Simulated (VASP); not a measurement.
# Li2Se (Fm-3m) in VASP: further runs, part 2 of 2

VASP 6.6.1. Earlier steps stand in the parts before.

**3. Single point, PBE**

File INCAR:

```
PREC = Accurate ; ENCUT = 750
EDIFF = 1E-6 ; ISMEAR = 0
SIGMA = 0.01 ; LREAL = False
LASPH = True ; NELM = 120
ALGO = Normal ; ISIF = 2
LWAVE = False ; LCHARG = True
GGA = PE ; LELF = True
LVHAR = True ; NBANDS = 13
GGA_COMPAT = False
```

File KPOINTS:

```
regular mesh
0
Gamma
  3 3 3
```

File POSCAR:

```
Li2Se
1.0
    0.0000000000      2.9935210614      2.9935210614
    2.9935210614      0.0000000000      2.9935210614
    2.9935210614      2.9935210614      0.0000000000
Se Li
1 2
Direct
    0.0000000000      0.0000000000      0.0000000000
    0.2500000000      0.2500000000      0.2500000000
    0.7500000000      0.7500000000      0.7500000000
```

Potentials or basis: VASP PAW PBE potentials, release 64 (Se, Li_sv).

Run with:

```sh
$ cat potpaw_PBE.64/Se/POTCAR potpaw_PBE.64/Li_sv/POTCAR > POTCAR
$ mpirun -np 1 vasp_std > vasp.out
```

OUTCAR:

```text
PREC = Accurate
   ENCUT = 750
   EDIFF = 1E-6
   ISMEAR = 0
   LREAL = False
   LASPH = True
   NELM = 120
   ISIF = 2
   GGA = PE

 ion  position               nearest neighbor table
   1  0.000  0.000  0.000-   2 2.59   3 2.59   3 2.59   3 2.59   3 2.59   2 2.59   2 2.59   2 2.59

   2  0.250  0.250  0.250-   1 2.59   1 2.59   1 2.59   1 2.59
   3  0.750  0.750  0.750-   1 2.59   1 2.59   1 2.59   1 2.59

  LATTYP: Found a face centered cubic cell.
 ALAT       =     5.9870421228

  Lattice vectors:
[... 233 lines left out ...]

  FORCE on cell =-STRESS in cart. coord.  units (eV):
  Direction    XX          YY          ZZ          XY          YZ          ZX
  --------------------------------------------------------------------------------------
  -------------------------------------------------------------------------------------
  Total        0.2031457      0.2031457      0.2031457     -0.0000000     -0.0000000      0.0000000
  in kB        6.0665427      6.0665427      6.0665427     -0.0000000     -0.0000000      0.0000000
  external PRESSURE =       6.0665427 kB  Pullay stress =       0.0000000 kB

 VOLUME and BASIS-vectors are now :
 -----------------------------------------------------------------------------
  energy-cutoff  :      750.00
  volume of cell :       53.65
      direct lattice vectors                 reciprocal lattice vectors
     0.000000000  2.993521061  2.993521061    -0.167027387  0.167027387  0.167027387
     2.993521061  0.000000000  2.993521061     0.167027387 -0.167027387  0.167027387
     2.993521061  2.993521061  0.000000000     0.167027387  0.167027387 -0.167027387

 POSITION                                       TOTAL-FORCE (eV/Angst)
 -----------------------------------------------------------------------------------
      0.00000      0.00000      0.00000         0.000000      0.000000      0.000000
      1.49676      1.49676      1.49676         0.000000      0.000000      0.000000
      4.49028      4.49028      4.49028        -0.000000     -0.000000     -0.000000
 -----------------------------------------------------------------------------------
    total drift:                                0.000000     -0.000000      0.000000

  FREE ENERGIE OF THE ION-ELECTRON SYSTEM (eV)
  ---------------------------------------------------
  free  energy   TOTEN  =       -11.0559219473 eV

  energy  without entropy=      -11.0559219473  energy(sigma->0) =      -11.05592195
```

OSZICAR:

```text
N       E                     dE             d eps       ncg     rms          rms(c)
DAV:   1     0.556656581470E+02    0.55666E+02   -0.67510E+03   104   0.112E+03
DAV:   2    -0.294913108071E+01   -0.58615E+02   -0.54720E+02   129   0.232E+02
DAV:   3    -0.110603963939E+02   -0.81113E+01   -0.80605E+01   182   0.504E+01
DAV:   4    -0.112515061835E+02   -0.19111E+00   -0.19108E+00   145   0.994E+00
DAV:   5    -0.112547884953E+02   -0.32823E-02   -0.32822E-02   158   0.118E+00    0.281E+00
DAV:   6    -0.110634159726E+02    0.19137E+00   -0.25797E-01   124   0.198E+00    0.173E+00
DAV:   7    -0.110467114940E+02    0.16704E-01   -0.13004E-01   142   0.156E+00    0.756E-01
DAV:   8    -0.110557085486E+02   -0.89971E-02   -0.21321E-02   135   0.763E-01    0.251E-01
DAV:   9    -0.110557183457E+02   -0.97971E-05   -0.28148E-04   168   0.107E-01    0.258E-01
DAV:  10    -0.110556924886E+02    0.25857E-04   -0.23000E-06   140   0.917E-03    0.247E-01
DAV:  11    -0.110572574662E+02   -0.15650E-02   -0.77721E-03   124   0.382E-01    0.770E-01
DAV:  12    -0.110562390014E+02    0.10185E-02   -0.11517E-03   114   0.172E-01    0.397E-01
DAV:  13    -0.110560554327E+02    0.18357E-03   -0.19649E-04   127   0.633E-02    0.255E-01
DAV:  14    -0.110559192467E+02    0.13619E-03   -0.41760E-04   124   0.836E-02    0.168E-02
DAV:  15    -0.110559242552E+02   -0.50086E-05   -0.32080E-05   150   0.333E-02    0.277E-02
DAV:  16    -0.110559224685E+02    0.17867E-05   -0.17403E-06    98   0.762E-03    0.144E-02
DAV:  17    -0.110559219473E+02    0.52116E-06   -0.11341E-06    70   0.504E-03
   1 F= -.11055922E+02 E0= -.11055922E+02  d E =-.945230-118
```

stdout:

```text
POSCAR found type information on POSCAR SeLi
 POSCAR found :  2 types and       3 ions
 scaLAPACK will be used
 LDA part: xc-table for (Slater+PW92), standard interpolation
 POSCAR, INCAR and KPOINTS ok, starting setup
 FFT: planning ... GRIDC
 FFT: planning ... GRID_SOFT
 FFT: planning ... GRID
 WAVECAR not read
 entering main loop
```

Run time: 29 s. Hardware: 1 thread of Intel Xeon 8259CL, shared host; peak memory 0.23 GiB.

What came out:

* Free energy: -11.0559 eV
* Pressure: 0.6 GPa
* Band gap on the k mesh: 3.41 eV

Caveat: the k points lie up to 0.61 Å⁻¹ apart; the structure was generated, so it needn't be the stable form of Li2Se; an odd mesh through Γ misses points on the zone boundary, where band edges can lie.

**4. Single point, PBE**

File INCAR:

```
ALGO = Normal ; EDIFF = 1E-6
ENCUT = 750 ; GGA = PE
GGA_COMPAT = False ; ISIF = 2
ISMEAR = 0 ; LASPH = True
LCHARG = False ; LREAL = False
LWAVE = False ; NBANDS = 13
NELM = 120 ; PREC = Accurate
SIGMA = 0.01
```

File KPOINTS:

```
k-points
0
Gamma
  4 4 4
```

POSCAR is that of step 3.

Run with:

```sh
$ cat potpaw_PBE.64/Se/POTCAR potpaw_PBE.64/Li_sv/POTCAR > POTCAR
$ mpirun -np 1 vasp_std > vasp.out
```

Run time: 29 s. Hardware: 1 thread of Intel Xeon 8259CL, shared host; peak memory 0.23 GiB.

It converged, with:

```
Free energy            : -11.1187 eV
Pressure               : 0.3 GPa
Band gap on the k mesh : 2.96 eV (least direct gap 3.42 eV)
```

Levels at points of the mesh, in eV from the valence-band top:
```tsv
k point	band 2	band 3	band 4	band 5	band 6	band 7	band 8	band 9	band 10	band 11
(0.00, 0.00, 0.00)	-44.69	-11.41	0.00	0.00	0.00	3.42	5.62	5.62	5.62	10.60
(0.50, 0.00, 0.00)	-44.70	-11.04	-2.93	-0.53	-0.53	5.14	5.96	5.96	7.98	11.54
(0.50, 0.50, 0.00)	-44.69	-10.93	-2.30	-1.46	-1.46	2.96	6.18	10.37	10.37	11.48
```

Caveat: the k points lie up to 0.45 Å⁻¹ apart; the structure was generated, so it needn't be the stable form of Li2Se.

**5. Single point, PBE**

File INCAR:

```
SYSTEM = Li2Se
ALGO = Normal
EDIFF = 1E-6
ENCUT = 750
GGA = PE
GGA_COMPAT = .False.
ISIF = 2
ISMEAR = 0
LASPH = .True.
LCHARG = .False.
LREAL = .False.
LWAVE = .False.
NBANDS = 13
NELM = 120
PREC = Accurate
SIGMA = 0.01
```

File KPOINTS:

```
k-points
0
Gamma
  4 4 4
  0 0 0
```

POSCAR is that of step 4.

Run with:

```sh
$ cat potpaw_PBE.64/Se/POTCAR potpaw_PBE.64/Li_sv/POTCAR > POTCAR
$ mpirun -np 1 vasp_std > vasp.out
```

It took 31 s on 1 thread of Intel Xeon 8259CL, shared host; peak memory 0.23 GiB.

The run converged. Its results:

```yaml
Free_energy: -11.1187 eV
Pressure: 0.3 GPa
Band_gap_on_the_k_mesh: 2.96 eV (least direct gap 3.42 eV)
```

Levels at points of the mesh, in eV from the valence-band top:
| k point | band 3 | band 4 | band 5 | band 6 | band 7 | band 8 | band 9 | band 10 |
| --- | --- | --- | --- | --- | --- | --- | --- | --- |
| (0.00, 0.00, 0.00) | -11.41 | 0.00 | 0.00 | 0.00 | 3.42 | 5.62 | 5.62 | 5.62 |
| (0.50, 0.00, 0.00) | -11.04 | -2.93 | -0.53 | -0.53 | 5.14 | 5.96 | 5.96 | 7.98 |
| (0.50, 0.50, 0.00) | -10.93 | -2.30 | -1.46 | -1.46 | 2.96 | 6.18 | 10.37 | 10.37 |

Caveat: the k points lie up to 0.45 Å⁻¹ apart; the structure was generated, so it needn't be the stable form of Li2Se.

**6. Single point, PBE**

File INCAR:

```
SYSTEM = Li2Se
PREC = Accurate ; ENCUT = 750
EDIFF = 1E-6 ; ISMEAR = 0
SIGMA = 0.01 ; LREAL = .False.
LASPH = .True. ; NELM = 120
ALGO = Normal ; ISIF = 2
LWAVE = .False. ; LCHARG = .False.
GGA = PE ; NBANDS = 13
GGA_COMPAT = .False.
```

File KPOINTS:

```
regular mesh
0
Gamma
  6 6 6
  0 0 0
```

POSCAR is that of step 5.

Potentials or basis: VASP PAW PBE potentials, release 64 (Se, Li_sv).

Run with:

```sh
$ cat potpaw_PBE.64/Se/POTCAR potpaw_PBE.64/Li_sv/POTCAR > POTCAR
$ mpirun -np 1 vasp_std > vasp.out
```

It took 46 s on 1 thread of Intel Xeon 8259CL, shared host; peak memory 0.24 GiB.

It converged, with:

```
Free energy            : -11.1300 eV
Pressure               : 0.3 GPa
Band gap on the k mesh : 2.97 eV (least direct gap 3.42 eV)
```

Levels at points of the mesh, in eV from the valence-band top:
| k point | band 3 | band 4 | band 5 | band 6 | band 7 | band 8 | band 9 | band 10 |
| --- | --- | --- | --- | --- | --- | --- | --- | --- |
| (0.00, 0.00, 0.00) | -11.41 | 0.00 | 0.00 | 0.00 | 3.42 | 5.62 | 5.62 | 5.62 |
| (0.50, 0.00, 0.00) | -11.04 | -2.93 | -0.53 | -0.53 | 5.14 | 5.96 | 5.96 | 7.98 |
| (0.50, 0.50, 0.00) | -10.93 | -2.30 | -1.45 | -1.45 | 2.97 | 6.19 | 10.37 | 10.37 |

Caveat: the structure was generated, so it needn't be the stable form of Li2Se.

**7. The runs side by side**

| k mesh | gap on the mesh (eV) | pressure (GPa) |
| --- | --- | --- |
| 2 × 2 × 2 | 2.86 | 2.9 |
| 3 × 3 × 3 | 3.41 | 0.6 |
| 4 × 4 × 4 | 2.96 | 0.3 |
| 6 × 6 × 6 | 2.97 | 0.3 |

Alike in all rows: task single point; level PBE; potentials or basis VASP PAW PBE potentials, release 64 (Se, Li_sv); no spin polarisation; cell as given; cutoff (eV) 750; smearing gaussian 0.01 eV.

Caveats: some runs use coarse meshes; the structure was generated, so it needn't be the stable form of Li2Se; an odd mesh through Γ misses points on the zone boundary, where band edges can lie (at least some runs).

Total energies depend on the potentials used, so only differences within one code and one set of settings carry meaning.
